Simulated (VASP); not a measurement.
# BN (P6_3/mmc) in VASP: further runs, part 2 of 2

VASP 6.6.1. Earlier steps stand in the parts before.

## 4. Single point, PBE

This run uses another cell than the first one, of 9.87 Å³/atom.

Contents of INCAR:

```
SYSTEM = BN
PREC = Accurate
ENCUT = 600
EDIFF = 1E-6
ISMEAR = 0
SIGMA = 0.01
LREAL = .FALSE.
LASPH = .TRUE.
NELM = 120
ALGO = Normal
ISIF = 2
LWAVE = .FALSE.
LCHARG = .TRUE.
GGA = PE
LELF = .TRUE.
LVHAR = .TRUE.
NBANDS = 16
GGA_COMPAT = .FALSE.
```

Contents of KPOINTS:

```
regular mesh
0
G
  12 12 4
  0 0 0
```

Contents of POSCAR:

```
BN
1.0
    2.5097063933      0.0000000000      0.0000000000
   -1.2548531967      2.1734694927      0.0000000000
    0.0000000000      0.0000000000      7.2380670196
B N
2 2
Direct
    0.3333333333      0.6666666667      0.0000000000
    0.6666666667      0.3333333333      0.5000000000
    0.6666666667      0.3333333333      0.0000000000
    0.3333333333      0.6666666667      0.5000000000
```

Potentials or basis: VASP PAW PBE potentials, release 64 (B, N).

Launch:

```sh
$ cat potpaw_PBE.64/B/POTCAR potpaw_PBE.64/N/POTCAR > POTCAR
$ mpirun -np 1 vasp_std > vasp.out
```

OUTCAR:

```text
SYSTEM = BN
   PREC = Accurate
   ENCUT = 600
   EDIFF = 1E-6
   ISMEAR = 0
   LREAL = .FALSE.
   LASPH = .TRUE.
   NELM = 120
   ISIF = 2
   GGA = PE

 ion  position               nearest neighbor table
   1  0.333  0.667  0.000-   3 1.45   3 1.45   3 1.45
   2  0.667  0.333  0.500-   4 1.45   4 1.45   4 1.45
   3  0.667  0.333  0.000-   1 1.45   1 1.45   1 1.45
   4  0.333  0.667  0.500-   2 1.45   2 1.45   2 1.45

  LATTYP: Found a hexagonal cell.
 ALAT       =     2.5097063933
 C/A-ratio  =     2.8840293984

  Lattice vectors:

 A1 = (   2.5097063933,   0.0000000000,   0.0000000000)
 A2 = (  -1.2548531967,   2.1734694927,   0.0000000000)
 A3 = (   0.0000000000,   0.0000000000,   7.2380670196)

Analysis of symmetry for initial positions (statically):
=====================================================================
 Subroutine PRICEL returns:
 Original cell was already a primitive cell.

 Routine SETGRP: Setting up the symmetry group for a
 hexagonal supercell.

 Subroutine GETGRP returns: Found 24 space group operations
 (whereof 12 operations were pure point group operations)
 out of a pool of 24 trial point group operations.

The static configuration has the point symmetry D_3h.
 The point group associated with its full space group is D_6h.

Analysis of symmetry for dynamics (positions and initial velocities):
=====================================================================
 Subroutine PRICEL returns:
 Original cell was already a primitive cell.

 Routine SETGRP: Setting up the symmetry group for a
 hexagonal supercell.

 Subroutine GETGRP returns: Found 24 space group operations
 (whereof 12 operations were pure point group operations)
 out of a pool of 24 trial point group operations.

The dynamic configuration has the point symmetry D_3h.
 The point group associated with its full space group is D_6h.

 Subroutine INISYM returns: Found 24 space group operations
[... 123 lines left out ...]
  Fermi-wavevector in a.u.,A,eV,Ry     =   1.211477  2.289359 19.968948  1.467676
  Thomas-Fermi vector in A             =   2.346991
   LORBIT       =      0    0 simple, 1 ext, 2 COOP (PROOUT), +10 PAW based schemes
   GGA     = PE    functional components
   LHFCALC =     F    Hartree Fock is set to
   AEXX    =    0.0000 exact exchange contribution
   IVDW    =     0    specifies the selected vdW correction
   LEPSILON=     F    determine dielectric tensor
   LRPA    =     F    only Hartree local field effects (RPA)
 non-spin polarized calculation
 Gauss-broadening in eV      SIGMA  =   0.01
  energy-cutoff  :      600.00
  volume of cell :       39.48
 maximum number of plane-waves:      1341
 NGX is ok and might be reduce to    20

 number of electron      15.9999998 magnetization

 Free energy of the ion-electron system (eV)
  ---------------------------------------------------
  ext. energy  EPLUGINS =         0.00000000
  ---------------------------------------------------
  free energy    TOTEN  =       -35.19908672 eV

  energy without entropy =      -35.19908672  energy(sigma->0) =      -35.19908672

 E-fermi :   1.6420     XC(G=0):  -9.4884

 val. band max:        1.5851593067   @ k =   0.3333   0.3333   0.5000
 cond. band min:       5.9796070763   @ k =   0.5000   0.0000   0.0000
 fundamental gap:      4.3944477696
 Fermi energy:         1.6420462349

 k-point     1 :       0.0000    0.0000    0.0000
  band No.  band energies     occupation
      1     -16.1083      2.00000
      2     -15.9606      2.00000
      3      -4.2691      2.00000
      4      -2.8953      2.00000
      5       0.2439      2.00000
      6       0.2439      2.00000
[... 433 lines left out ...]
      3      -5.2781      2.00000
      4      -5.2543      2.00000
      5      -1.9871      2.00000
      6      -1.9684      2.00000
[... 8 lines left out ...]
     15      17.8719      0.00000
     16      19.7749      0.00000

 [... further k-points ...]

------------------------ aborting loop because EDIFF is reached ----------------------------------------

  FORCE on cell =-STRESS in cart. coord.  units (eV):
  Direction    XX          YY          ZZ          XY          YZ          ZX
  --------------------------------------------------------------------------------------
  -------------------------------------------------------------------------------------
  Total        0.2339914      0.2339914      0.1864665     -0.0000000      0.0000000      0.0000000
  in kB        9.4953589      9.4953589      7.5668028     -0.0000000      0.0000000      0.0000000
  external PRESSURE =       8.8525068 kB  Pullay stress =       0.0000000 kB

 VOLUME and BASIS-vectors are now :
 -----------------------------------------------------------------------------
  energy-cutoff  :      600.00
  volume of cell :       39.48
      direct lattice vectors                 reciprocal lattice vectors
     2.509706393  0.000000000  0.000000000     0.398452983  0.230046937  0.000000000
    -1.254853197  2.173469493  0.000000000     0.000000000  0.460093874  0.000000000
     0.000000000  0.000000000  7.238067020     0.000000000  0.000000000  0.138158433

 POSITION                                       TOTAL-FORCE (eV/Angst)
 -----------------------------------------------------------------------------------
     -0.00000      1.44898      0.00000        -0.000000      0.000000      0.000000
      1.25485      0.72449      3.61903         0.000000     -0.000000      0.000000
      1.25485      0.72449      0.00000        -0.000000      0.000000      0.000000
     -0.00000      1.44898      3.61903         0.000000     -0.000000      0.000000
 -----------------------------------------------------------------------------------
    total drift:                               -0.000000      0.000000      0.000000

  FREE ENERGIE OF THE ION-ELECTRON SYSTEM (eV)
  ---------------------------------------------------
  free  energy   TOTEN  =       -35.1990867232 eV

  energy  without entropy=      -35.1990867232  energy(sigma->0) =      -35.19908672
```

It took 34 s on 1 thread of Intel Xeon 8481C, shared host; peak memory 0.17 GiB.

Results:

```
Free energy            : -35.1991 eV
Pressure               : 0.9 GPa
Band gap on the k mesh : 4.39 eV (least direct gap 4.65 eV)
```

Levels at points of the mesh, in eV from the valence-band top:
```csv
k point,band 4,band 5,band 6,band 7,band 8,band 9,band 10,band 11,band 12,band 13
"(0.00, 0.00, 0.00)",-4.48,-1.34,-1.34,-1.33,-1.33,4.82,9.29,11.52,11.52,11.54
"(0.50, 0.00, 0.00)",-8.84,-4.13,-4.10,-1.22,-0.60,4.39,5.32,9.43,9.92,12.38
"(0.00, 0.00, 0.50)",-5.23,-1.33,-1.33,-1.33,-1.33,6.73,6.73,11.55,11.55,11.55
"(0.50, 0.00, 0.50)",-8.85,-4.11,-4.11,-0.90,-0.90,4.75,4.75,9.79,9.79,13.15
```

Caveat: this functional lacks dispersion, which binds layers or chains, so the pressure and a relaxed spacing across them are unreliable.

## 5. The runs side by side

```csv
task,cell,gap on the mesh (eV),pressure (GPa)
relaxation of cell and atoms,"relaxed to 4 GPa from a = 2.507, b = 2.507, c = 6.861 Å, angles 90.0, 90.0, 120.0°, 4 atoms",4.20,4.0
relaxation of cell and atoms,"relaxed to 6 GPa from a = 2.503, b = 2.503, c = 6.465 Å, angles 90.0, 90.0, 120.0°, 4 atoms",4.13,6.0
single point,"a = 2.510, b = 2.510, c = 7.238 Å, angles 90.0, 90.0, 120.0°, 4 atoms",4.39,0.9
```

Alike in all rows: level PBE; potentials or basis VASP PAW PBE potentials, release 64 (B, N); no spin polarisation; k mesh 12 × 12 × 4; cutoff (eV) 600; smearing gaussian 0.01 eV.

Caveats: this functional lacks dispersion, which binds layers or chains, so the pressure and a relaxed spacing across them are unreliable; the cell is relaxed towards a set pressure, so the run minimises the enthalpy, not the energy (at least some runs).

Total energies depend on the potentials used, so only differences within one code and one set of settings carry meaning.
